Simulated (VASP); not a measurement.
Input of a VASP 6.6.1 run:

File INCAR:

```
SYSTEM = LiF
PREC = Accurate
ENCUT = 750
EDIFF = 1E-6
ISMEAR = -1
SIGMA = 0.01
LREAL = .False.
LASPH = .True.
NELM = 120
ALGO = Normal
ISIF = 2
LWAVE = .False.
LCHARG = .False.
GGA = PS
NBANDS = 12
GGA_COMPAT = .False.
```

The input KPOINTS:

```
regular mesh
0
Gamma
  10 10 10
  0 0 0
```

Contents of POSCAR:

```
LiF
1.0
    0.0000000000      2.0040070582      2.0040070582
    2.0040070582      0.0000000000      2.0040070582
    2.0040070582      2.0040070582      0.0000000000
Li F
1 1
Direct
    0.0000000000      0.0000000000      0.0000000000
    0.5000000000      0.5000000000      0.5000000000
```

Potentials or basis: VASP PAW PBE potentials, release 64 (Li_sv, F).

The run is started by

```console
$ cat potpaw_PBE.64/Li_sv/POTCAR potpaw_PBE.64/F/POTCAR > POTCAR
$ mpirun -np 1 vasp_std > vasp.out
```

Predict the band gap on the k mesh.

9.04 eV.

Estimate the pressure.

-0.4 GPa.

Caveat: the PAW data sets were made with another functional, which shifts forces and pressure a little. A k mesh can miss the band edges.

The PBEsol single point behind this (2 atoms in its input) took 14 s (wall time) on one MPI rank of Intel Xeon 8259CL. The host was shared with other jobs, which can slow a run.
